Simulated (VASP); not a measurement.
# InP (F-43m) in VASP: a series of runs

The runs below take InP through single point, with LDA.

Everything below comes from runs of VASP 6.6.1. Logs are shortened: lines on timing, memory, paths and dates and some standing lists are left out, and cuts for length are marked.

### 1 The cell of the first run

The structure is cubic, space group F-43m (No. 216). Conventional cell: a = 5.890 Å, b = 5.890 Å, c = 5.890 Å, α = 90.00°, β = 90.00°, γ = 90.00°. Within 3.4 Å of In (site symmetry -43m) lie 4 P at 2.55 Å. Within 3.4 Å of P (site symmetry -43m) lie 4 In at 2.55 Å.

### 2 Single point, LDA

Input file INCAR:

```
PREC = Accurate ; ENCUT = 500
EDIFF = 1E-6 ; ISMEAR = 0
SIGMA = 0.1 ; LREAL = F
LASPH = T ; NELM = 120
ALGO = Normal ; ISIF = 2
LWAVE = F ; LCHARG = F
GGA = CA ; NBANDS = 16
GGA_COMPAT = F
```

Input file KPOINTS:

```
regular mesh
0
Gamma
  6 6 6
```

Input file POSCAR:

```
InP
1.0
    0.0000000000      2.9450000000      2.9450000000
    2.9450000000      0.0000000000      2.9450000000
    2.9450000000      2.9450000000      0.0000000000
In P
1 1
Direct
    0.0000000000      0.0000000000      0.0000000000
    0.2500000000      0.2500000000      0.2500000000
```

Potentials or basis: VASP PAW LDA potentials, release 64 (In_d, P).

Run with:

```console
> cat potpaw_LDA.64/In_d/POTCAR potpaw_LDA.64/P/POTCAR > POTCAR
> mpirun -np 1 vasp_std > vasp.out
```

OUTCAR:

```text
PREC = Accurate
   ENCUT = 500
   EDIFF = 1E-6
   ISMEAR = 0
   LREAL = F
   LASPH = T
   NELM = 120
   ISIF = 2
   GGA = CA

 ion  position               nearest neighbor table
   1  0.000  0.000  0.000-   2 2.55   2 2.55   2 2.55   2 2.55
   2  0.250  0.250  0.250-   1 2.55   1 2.55   1 2.55   1 2.55

  LATTYP: Found a face centered cubic cell.
 ALAT       =     5.8900000000

  Lattice vectors:

 A1 = (   0.0000000000,   2.9450000000,   2.9450000000)
 A2 = (   2.9450000000,   0.0000000000,   2.9450000000)
 A3 = (   2.9450000000,   2.9450000000,   0.0000000000)

Analysis of symmetry for initial positions (statically):
=====================================================================
 Subroutine PRICEL returns:
 Original cell was already a primitive cell.

 Routine SETGRP: Setting up the symmetry group for a
 face centered cubic supercell.

 Subroutine GETGRP returns: Found 24 space group operations
 (whereof 24 operations were pure point group operations)
 out of a pool of 48 trial point group operations.

The static configuration has the point symmetry T_d .

Analysis of symmetry for dynamics (positions and initial velocities):
=====================================================================
 Subroutine PRICEL returns:
 Original cell was already a primitive cell.

 Routine SETGRP: Setting up the symmetry group for a
 face centered cubic supercell.

 Subroutine GETGRP returns: Found 24 space group operations
 (whereof 24 operations were pure point group operations)
 out of a pool of 48 trial point group operations.

The dynamic configuration has the point symmetry T_d .

 Subroutine INISYM returns: Found 24 space group operations
 (whereof 24 operations are pure point group operations),
 and found     1 'primitive' translations

----------------------------------------------------------------------------------------

                                     Primitive cell

  volume of cell :      51.0841

  direct lattice vectors                    reciprocal lattice vectors
     0.000000000  2.945000000  2.945000000    -0.169779287  0.169779287  0.169779287
     2.945000000  0.000000000  2.945000000     0.169779287 -0.169779287  0.169779287
     2.945000000  2.945000000  0.000000000     0.169779287  0.169779287 -0.169779287

  length of vectors
     4.164858941  4.164858941  4.164858941     0.294066351  0.294066351  0.294066351

[... 69 lines left out ...]
   ENCUT  =  500.0 eV  36.75 Ry    6.06 a.u.   7.59  7.59  7.59*2*pi/ulx,y,z
   NELM   =    120;   NELMIN=  2; NELMDL= -5     # of ELM steps
   EDIFF  = 0.1E-05   stopping-criterion for ELM
   LREAL  =      F    real-space projection
   EDIFFG = 0.1E-04   stopping-criterion for IOM
   NSW    =      0    number of steps for IOM
   IBRION =     -1    ionic relax: 0-MD 1-quasi-New 2-CG
   NFREE  =      0    steps in history (QN), initial steepest desc. (CG)
   ISIF   =      2    stress and relaxation
   ISYM   =      2    0-nonsym 1-usesym 2-fastsym
   POTIM  = 0.5000    time-step for ionic-motion
   TEBEG  =    0.0;   TEEND  =   0.0 temperature during run
   PSTRESS=    0.0 pullay stress
   NELECT =      18.0000    total number of electrons
   NUPDOWN=      -1.0000    fix difference up-down
   EMIN   =  10.00;   EMAX   =-10.00  energy-range for DOS
   EFERMI =   0.00;   METHOD = LEGACY
   ISMEAR =     0;   SIGMA  =   0.10  broadening in eV -4-tet -1-fermi 0-gaus
   EFERMI_NEDOS =   21; number of points for ismear=-14 and -15
   IALGO  =     38    algorithm
   IMIX   =      4    mixing-type and parameters
     AMIX     =   0.40;   BMIX     =  1.00
     AMIX_MAG =   1.60;   BMIX_MAG =  1.00
  volume/ion in A,a.u.               =      25.54       172.37
  Fermi-wavevector in a.u.,A,eV,Ry     =   1.156300  2.185089 18.191380  1.337029
  Thomas-Fermi vector in A             =   2.292921
   LORBIT       =      0    0 simple, 1 ext, 2 COOP (PROOUT), +10 PAW based schemes
   GGA     = CA    functional components
   LHFCALC =     F    Hartree Fock is set to
   AEXX    =    0.0000 exact exchange contribution
   IVDW    =     0    specifies the selected vdW correction
   LEPSILON=     F    determine dielectric tensor
   LRPA    =     F    only Hartree local field effects (RPA)
 non-spin polarized calculation
 Gauss-broadening in eV      SIGMA  =   0.10
  energy-cutoff  :      500.00
  volume of cell :       51.08
 maximum number of plane-waves:      1313
   NGX = 15   NGY = 15   NGZ = 15

 number of electron      18.0000001 magnetization

 Free energy of the ion-electron system (eV)
  ---------------------------------------------------
  ext. energy  EPLUGINS =         0.00000000
  ---------------------------------------------------
  free energy    TOTEN  =        -9.64921048 eV

  energy without entropy =       -9.64920107  energy(sigma->0) =       -9.64920578

 E-fermi :   5.0790     XC(G=0):  -9.5456

 val. band max:        4.8538327630   @ k =   0.0000   0.0000   0.0000
 cond. band min:       5.2805729851   @ k =   0.0000   0.0000   0.0000
 fundamental gap:      0.4267402221
 Fermi energy:         5.0789746604

 k-point     1 :       0.0000    0.0000    0.0000
  band No.  band energies     occupation
      1      -9.3110      2.00000
      2      -9.3110      2.00000
      3      -9.3110      2.00000
      4      -9.1637      2.00000
      5      -9.1637      2.00000
      6      -6.5918      2.00000
[... 281 lines left out ...]
      3      -9.2178      2.00000
      4      -9.1917      2.00000
      5      -9.1426      2.00000
      6      -4.1746      2.00000
[... 8 lines left out ...]
     15      16.0121      0.00000
     16      16.6606      0.00000

------------------------ aborting loop because EDIFF is reached ----------------------------------------

  FORCE on cell =-STRESS in cart. coord.  units (eV):
  Direction    XX          YY          ZZ          XY          YZ          ZX
  --------------------------------------------------------------------------------------
  -------------------------------------------------------------------------------------
  Total       -0.6823814     -0.6823814     -0.6823814      0.0000000      0.0000000      0.0000000
  in kB      -21.4018762    -21.4018762    -21.4018762      0.0000000      0.0000000      0.0000000
  external PRESSURE =     -21.4018762 kB  Pullay stress =       0.0000000 kB

 VOLUME and BASIS-vectors are now :
 -----------------------------------------------------------------------------
  energy-cutoff  :      500.00
  volume of cell :       51.08
      direct lattice vectors                 reciprocal lattice vectors
     0.000000000  2.945000000  2.945000000    -0.169779287  0.169779287  0.169779287
     2.945000000  0.000000000  2.945000000     0.169779287 -0.169779287  0.169779287
     2.945000000  2.945000000  0.000000000     0.169779287  0.169779287 -0.169779287

 POSITION                                       TOTAL-FORCE (eV/Angst)
 -----------------------------------------------------------------------------------
      0.00000      0.00000      0.00000        -0.000000     -0.000000      0.000000
      1.47250      1.47250      1.47250         0.000000      0.000000     -0.000000
 -----------------------------------------------------------------------------------
    total drift:                                0.000000      0.000000     -0.000000

  FREE ENERGIE OF THE ION-ELECTRON SYSTEM (eV)
  ---------------------------------------------------
  free  energy   TOTEN  =        -9.6492104828 eV

  energy  without entropy=       -9.6492010679  energy(sigma->0) =       -9.64920578
```

stdout:

```text
POSCAR found type information on POSCAR InP
 POSCAR found :  2 types and       2 ions
 scaLAPACK will be used
 LDA part: xc-table for (Slater(with rela. corr.)+CA(PZ))
 , standard interpolation
 POSCAR, INCAR and KPOINTS ok, starting setup
 FFT: planning ... GRIDC
 FFT: planning ... GRID_SOFT
 FFT: planning ... GRID
 WAVECAR not read
 entering main loop
```

Run time: 14 s. Hardware: 1 thread of AMD EPYC 7R43 (Zen 3), shared host; peak memory 0.12 GiB.

What came out:

* Free energy: -9.6492 eV
* Pressure: -2.1 GPa
* Band gap on the k mesh: 0.43 eV

Caveat: semilocal functionals underestimate gaps, and a narrow one can read as zero; spin-orbit coupling is left out, which moves the levels of the heavy elements.

### 3 Single point, LDA

This run uses another cell than the first one, of 24.73 Å³/atom.

Input file INCAR:

```
PREC = Accurate
ENCUT = 500
EDIFF = 1E-6
ISMEAR = 0
SIGMA = 0.02
LREAL = False
LASPH = True
NELM = 120
ALGO = Normal
ISIF = 2
LWAVE = False
LCHARG = False
GGA = CA
NBANDS = 16
GGA_COMPAT = False
```

Input file KPOINTS:

```
regular mesh
0
Gamma
  10 10 10
```

Input file POSCAR:

```
InP
1.0
    0.0000000000      2.9134252825      2.9134252825
    2.9134252825      0.0000000000      2.9134252825
    2.9134252825      2.9134252825      0.0000000000
In P
1 1
Direct
    0.0000000000      0.0000000000      0.0000000000
    0.2500000000      0.2500000000      0.2500000000
```

Potentials or basis: VASP PAW LDA potentials, release 64 (In_d, P).

Run with:

```console
> cat potpaw_LDA.64/In_d/POTCAR potpaw_LDA.64/P/POTCAR > POTCAR
> mpirun -np 1 vasp_std > vasp.out
```

Wall time 40 s (1 thread of AMD EPYC 7R43 (Zen 3), shared host); peak memory 0.13 GiB.

Results (log left out):

| Property | Result |
| --- | --- |
| Free energy | -9.6742 eV |
| Pressure | 0.0 GPa |
| Band gap on the k mesh | 0.61 eV |

Levels at points of the mesh, in eV from the valence-band top:
```
           k point  band 5  band 6  band 7  band 8  band 9  band 10  band 11  band 12  band 13  band 14
(0.00, 0.00, 0.00)  -14.06  -11.67    0.00    0.00    0.00     0.61     3.96     3.96     3.96     8.37
(0.50, 0.00, 0.00)  -14.05   -9.86   -5.92   -1.02   -1.02     1.37     4.71     4.71     6.93     9.32
(0.50, 0.50, 0.00)  -14.02   -9.16   -5.94   -2.42   -2.42     1.57     2.12     9.10     9.55     9.55
```

Caveat: semilocal functionals underestimate gaps, and a narrow one can read as zero; spin-orbit coupling is left out, which moves the levels of the heavy elements.
